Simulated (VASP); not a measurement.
# In3As (Pm-3m) in VASP: a series of runs, part 2 of 2

VASP 6.6.1. Earlier steps stand in the parts before.

### 4 Single point, r2SCAN+D3(BJ)

This run uses another cell than the first one, of 28.60 Å³/atom.

POSCAR reads:

```
In3As
1.0
    4.8544015535      0.0000000000      0.0000000000
    0.0000000000      4.8544015535      0.0000000000
    0.0000000000      0.0000000000      4.8544015535
As In
1 3
Direct
    0.0000000000      0.0000000000      0.0000000000
    0.5000000000      0.0000000000      0.0000000000
    0.0000000000      0.0000000000      0.5000000000
    0.0000000000      0.5000000000      0.0000000000
```

INCAR.step1 reads:

```
SYSTEM = In3As
PREC     = Accurate       ! precision mode
ENCUT    = 550            ! plane-wave cutoff, eV
ISMEAR   = -1             ! smearing method
SIGMA    = 0.02           ! smearing width, eV
LREAL    = .FALSE.        ! projectors in reciprocal space
LASPH    = .TRUE.         ! aspherical terms in the spheres
NELM     = 120            ! most SCF steps
NBANDS   = 30             ! bands
GGA      = PE             ! functional
ALGO     = Normal         ! electronic algorithm
EDIFF    = 1E-5           ! SCF threshold, eV
LWAVE    = .TRUE.         ! write WAVECAR
LCHARG   = .FALSE.        ! write CHGCAR
GGA_COMPAT= .FALSE.
```

INCAR.step2 reads:

```
SYSTEM = In3As
PREC     = Accurate       ! precision mode
ENCUT    = 550            ! plane-wave cutoff, eV
EDIFF    = 1E-6           ! SCF threshold, eV
ISMEAR   = -1             ! smearing method
SIGMA    = 0.02           ! smearing width, eV
LREAL    = .FALSE.        ! projectors in reciprocal space
LASPH    = .TRUE.         ! aspherical terms in the spheres
NELM     = 120            ! most SCF steps
ALGO     = Normal         ! electronic algorithm
ISIF     = 2              ! what is computed and relaxed
LWAVE    = .FALSE.        ! write WAVECAR
LCHARG   = .FALSE.        ! write CHGCAR
METAGGA  = R2SCAN         ! meta-GGA
LMIXTAU  = .TRUE.       
IVDW     = 12             ! dispersion correction
VDW_S6   = 1.0          
VDW_S8   = 0.78981345   
VDW_A1   = 0.49484001   
VDW_A2   = 5.73083694   
NBANDS   = 30             ! bands
ISTART   = 1            
GGA_COMPAT= .FALSE.
```

KPOINTS reads:

```
Automatic mesh
0
G
  4 4 4
  0 0 0
```

Potentials or basis: VASP PAW PBE potentials, release 64 (As, In_d).

Launch:

```sh
> cat potpaw_PBE.64/As/POTCAR potpaw_PBE.64/In_d/POTCAR > POTCAR
> cp INCAR.step1 INCAR
> mpirun -np 1 vasp_std > vasp.out
> cp INCAR.step2 INCAR
> mpirun -np 1 vasp_std > vasp.out
```

OUTCAR:

```text
SYSTEM = In3As
   PREC = Accurate
   ENCUT = 550
   EDIFF = 1E-6
   ISMEAR = -1
   LREAL = .FALSE.
   LASPH = .TRUE.
   NELM = 120
   ISIF = 2
   METAGGA = R2SCAN
   IVDW = 12
   ISTART = 1
 IVDW          = 12

 ion  position               nearest neighbor table
   1  0.000  0.000  0.000-   2 2.43   3 2.43   4 2.43   3 2.43   4 2.43   2 2.43
   2  0.500  0.000  0.000-   1 2.43   1 2.43   4 3.43   3 3.43   4 3.43   3 3.43   3 3.43   4 3.43
                             3 3.43   4 3.43
   3  0.000  0.000  0.500-   1 2.43   1 2.43   4 3.43   2 3.43   2 3.43   4 3.43   4 3.43   4 3.43
                             2 3.43   2 3.43
   4  0.000  0.500  0.000-   1 2.43   1 2.43   3 3.43   3 3.43   2 3.43   2 3.43   3 3.43   3 3.43
                             2 3.43   2 3.43

  LATTYP: Found a simple cubic cell.
 ALAT       =     4.8544015535

  Lattice vectors:

 A1 = (   4.8544015535,   0.0000000000,   0.0000000000)
 A2 = (   0.0000000000,   4.8544015535,   0.0000000000)
 A3 = (   0.0000000000,   0.0000000000,   4.8544015535)

Analysis of symmetry for initial positions (statically):
=====================================================================
 Subroutine PRICEL returns:
 Original cell was already a primitive cell.

 Routine SETGRP: Setting up the symmetry group for a
 simple cubic supercell.

 Subroutine GETGRP returns: Found 48 space group operations
 (whereof 48 operations were pure point group operations)
 out of a pool of 48 trial point group operations.

The static configuration has the point symmetry O_h .

Analysis of symmetry for dynamics (positions and initial velocities):
=====================================================================
 Subroutine PRICEL returns:
 Original cell was already a primitive cell.

 Routine SETGRP: Setting up the symmetry group for a
 simple cubic supercell.

 Subroutine GETGRP returns: Found 48 space group operations
 (whereof 48 operations were pure point group operations)
 out of a pool of 48 trial point group operations.

The dynamic configuration has the point symmetry O_h .

 Subroutine INISYM returns: Found 48 space group operations
 (whereof 48 operations are pure point group operations),
 and found     1 'primitive' translations

----------------------------------------------------------------------------------------

                                     Primitive cell

  volume of cell :     114.3950

  direct lattice vectors                    reciprocal lattice vectors
     4.854401553  0.000000000  0.000000000     0.205998616  0.000000000  0.000000000
     0.000000000  4.854401553  0.000000000     0.000000000  0.205998616  0.000000000
     0.000000000  0.000000000  4.854401553     0.000000000  0.000000000  0.205998616

  length of vectors
     4.854401553  4.854401553  4.854401553     0.205998616  0.205998616  0.205998616

  position of ions in fractional coordinates (direct lattice)
     0.000000000  0.000000000  0.000000000
     0.500000000  0.000000000  0.000000000
     0.000000000  0.000000000  0.500000000
     0.000000000  0.500000000  0.000000000

  ion indices of the primitive-cell ions
   primitive index   ion index
                 1           1
                 2           2
                 3           3
                 4           4

[... 27 lines left out ...]
            Coordinates               Weight
  0.000000  0.000000  0.000000      1.000000
  0.250000  0.000000  0.000000      6.000000
  0.500000  0.000000  0.000000      3.000000
  0.250000  0.250000  0.000000     12.000000
  0.500000  0.250000  0.000000     12.000000
  0.500000  0.500000  0.000000      3.000000
  0.250000  0.250000  0.250000      8.000000
  0.500000  0.250000  0.250000     12.000000
  0.500000  0.500000  0.250000      6.000000
  0.500000  0.500000  0.500000      1.000000
   k-points           NKPTS =     10   k-points in BZ     NKDIM =     10   number of bands    NBANDS=     30
   number of dos      NEDOS =    301   number of ions     NIONS =      4
   total plane-waves  NPLWV =  64000
   dimension x,y,z NGX =    40 NGY =   40 NGZ =   40
   dimension x,y,z NGXF=    80 NGYF=   80 NGZF=   80
   ions per type =               1   3
   NGX,Y,Z   is equivalent  to a cutoff of  13.70, 13.70, 13.70 a.u.
   NGXF,Y,Z  is equivalent  to a cutoff of  27.40, 27.40, 27.40 a.u.
 SYSTEM =  In3As
   PREC   = accura    normal or accurate (medium, high low for compatibility)
   ISTART =      1    job   : 0-new  1-cont  2-samecut
   ICHARG =      0    charge: 1-file 2-atom 10-const
   ISPIN  =      1    spin polarized calculation?
   LNONCOLLINEAR =      F non collinear calculations
   LSORBIT =      F    spin-orbit coupling
   LASPH  =      T    aspherical Exc in radial PAW
   ENCUT  =  550.0 eV  40.42 Ry    6.36 a.u.   9.28  9.28  9.28*2*pi/ulx,y,z
   NELM   =    120;   NELMIN=  2; NELMDL=  0     # of ELM steps
   EDIFF  = 0.1E-05   stopping-criterion for ELM
   LREAL  =      F    real-space projection
   EDIFFG = 0.1E-04   stopping-criterion for IOM
   NSW    =      0    number of steps for IOM
   IBRION =     -1    ionic relax: 0-MD 1-quasi-New 2-CG
   NFREE  =      0    steps in history (QN), initial steepest desc. (CG)
   ISIF   =      2    stress and relaxation
   ISYM   =      2    0-nonsym 1-usesym 2-fastsym
   POTIM  = 0.5000    time-step for ionic-motion
   TEBEG  =    0.0;   TEEND  =   0.0 temperature during run
   PSTRESS=    0.0 pullay stress
   NELECT =      44.0000    total number of electrons
   NUPDOWN=      -1.0000    fix difference up-down
   EMIN   =  10.00;   EMAX   =-10.00  energy-range for DOS
   EFERMI =   0.00;   METHOD = LEGACY
   ISMEAR =    -1;   SIGMA  =   0.02  broadening in eV -4-tet -1-fermi 0-gaus
   EFERMI_NEDOS =   21; number of points for ismear=-14 and -15
   IALGO  =     38    algorithm
   IMIX   =      4    mixing-type and parameters
     AMIX     =   0.40;   BMIX     =  1.00
     AMIX_MAG =   1.60;   BMIX_MAG =  1.00
  volume/ion in A,a.u.               =      28.60       192.99
  Fermi-wavevector in a.u.,A,eV,Ry     =   1.190575  2.249860 19.285828  1.417468
  Thomas-Fermi vector in A             =   2.326656
   LORBIT       =      0    0 simple, 1 ext, 2 COOP (PROOUT), +10 PAW based schemes
   METAGGA = R2SCAN    functional components
   LHFCALC =     F    Hartree Fock is set to
   AEXX    =    0.0000 exact exchange contribution
   IVDW    =    12    specifies the selected vdW correction
   LEPSILON=     F    determine dielectric tensor
   LRPA    =     F    only Hartree local field effects (RPA)
 non-spin polarized calculation
  energy-cutoff  :      550.00
  volume of cell :      114.40
 maximum number of plane-waves:      3407
 NGX is ok and might be reduce to    40

 number of electron      43.9999977 magnetization

 Free energy of the ion-electron system (eV)
  ---------------------------------------------------
  ext. energy  EPLUGINS =         0.00000000
  ---------------------------------------------------
  free energy    TOTEN  =       -77.10749745 eV

  energy without entropy =      -77.09763543  energy(sigma->0) =      -77.10256644

 E-fermi :   5.5657     XC(G=0):  -9.8310

 val. band max:        5.5005488477   @ k =   0.5000   0.2500   0.2500
 cond. band min:       5.5730298556   @ k =   0.2500   0.2500   0.0000
 fundamental gap:      0.0724810079
 Fermi energy:         5.5656802020

 k-point     1 :       0.0000    0.0000    0.0000
  band No.  band energies     occupation
      1     -11.8422      2.00000
      2     -10.1578      2.00000
      3     -10.1578      2.00000
      4     -10.1578      2.00000
      5     -10.0202      2.00000
      6     -10.0202      2.00000
[... 319 lines left out ...]
     29      11.5664      0.00000
     30      14.1544      0.00000

------------------------ aborting loop because EDIFF is reached ----------------------------------------

 Edisp (eV)   -0.58723

 E8    (eV) :    -0.2274

  FORCE on cell =-STRESS in cart. coord.  units (eV):
  Direction    XX          YY          ZZ          XY          YZ          ZX
  --------------------------------------------------------------------------------------
  -------------------------------------------------------------------------------------
  Total      14.19098    14.19098    14.19098     0.00000     0.00000    -0.00000
  in kB     198.75399   198.75399   198.75399     0.00000     0.00000    -0.00000
  external pressure =      198.75 kB  Pullay stress =        0.00 kB

 VOLUME and BASIS-vectors are now :
 -----------------------------------------------------------------------------
  energy-cutoff  :      550.00
  volume of cell :      114.40
      direct lattice vectors                 reciprocal lattice vectors
     4.854401553  0.000000000  0.000000000     0.205998616  0.000000000  0.000000000
     0.000000000  4.854401553  0.000000000     0.000000000  0.205998616  0.000000000
     0.000000000  0.000000000  4.854401553     0.000000000  0.000000000  0.205998616

 POSITION                                       TOTAL-FORCE (eV/Angst)
 -----------------------------------------------------------------------------------
      0.00000      0.00000      0.00000         0.000000      0.000000      0.000000
      2.42720      0.00000      0.00000         0.000000      0.000000      0.000000
      0.00000      0.00000      2.42720         0.000000      0.000000      0.000000
      0.00000      2.42720      0.00000         0.000000      0.000000      0.000000
 -----------------------------------------------------------------------------------
    total drift:                               -0.000000     -0.000000     -0.000000

  FREE ENERGIE OF THE ION-ELECTRON SYSTEM (eV)
  ---------------------------------------------------
  free  energy   TOTEN  =       -77.6947297003 eV

  energy  without entropy=      -77.6848676807  energy(sigma->0) =      -77.68979869
```

Wall time 4.7 min (1 thread of Intel Xeon (Emerald Rapids), shared host); peak memory 0.27 GiB.

What came out:

```yaml
Free_energy: -77.6947 eV
Pressure: 19.9 GPa
Band_gap_on_the_k_mesh: zero (bands 22 and 23 overlap by 1.59 eV)
Dispersion_energy_per_atom: -0.147 eV
```

Levels at points of the mesh, in eV from the Fermi level:
```csv
k point,band 19,band 20,band 21,band 22,band 23,band 24,band 25,band 26
"(0.00, 0.00, 0.00)",-5.71,-3.37,-3.05,-3.05,3.16,3.16,3.16,4.10
"(0.50, 0.00, 0.00)",-5.23,-3.13,-2.70,1.18,1.29,1.29,1.85,3.92
"(0.50, 0.50, 0.00)",-4.74,-2.70,-2.41,1.60,1.60,1.95,1.95,4.40
"(0.50, 0.50, 0.50)",-6.95,-2.06,-2.06,-2.06,3.07,4.45,4.45,4.45
```

Caveat: three body term missing; the cell stands under pressure; the PAW data sets were made with another functional, which shifts forces and pressure a little; spin-orbit coupling is left out, which moves the levels of the heavy elements.

### 5 Summary

| cell | gap on the mesh (eV) | pressure (GPa) |
| --- | --- | --- |
| a = 5.100 Å, 4 atoms | none | 10.9 |
| a = 5.689 Å, 4 atoms | none | 0.0 |
| a = 4.854 Å, 4 atoms | none | 19.9 |

Alike in all rows: task single point; level r2SCAN+D3(BJ); potentials or basis VASP PAW PBE potentials, release 64 (As, In_d); no spin polarisation; k mesh 4 × 4 × 4; cutoff (eV) 550; smearing fermi-dirac 0.02 eV.

Caveats: three body term missing; the PAW data sets were made with another functional, which shifts forces and pressure a little; spin-orbit coupling is left out, which moves the levels of the heavy elements; the cell stands under pressure (at least some runs).

Absolute energies hang on the potentials; compare differences alone.

The gap in the log of VASP goes by the Fermi energy; the results here count the filled bands.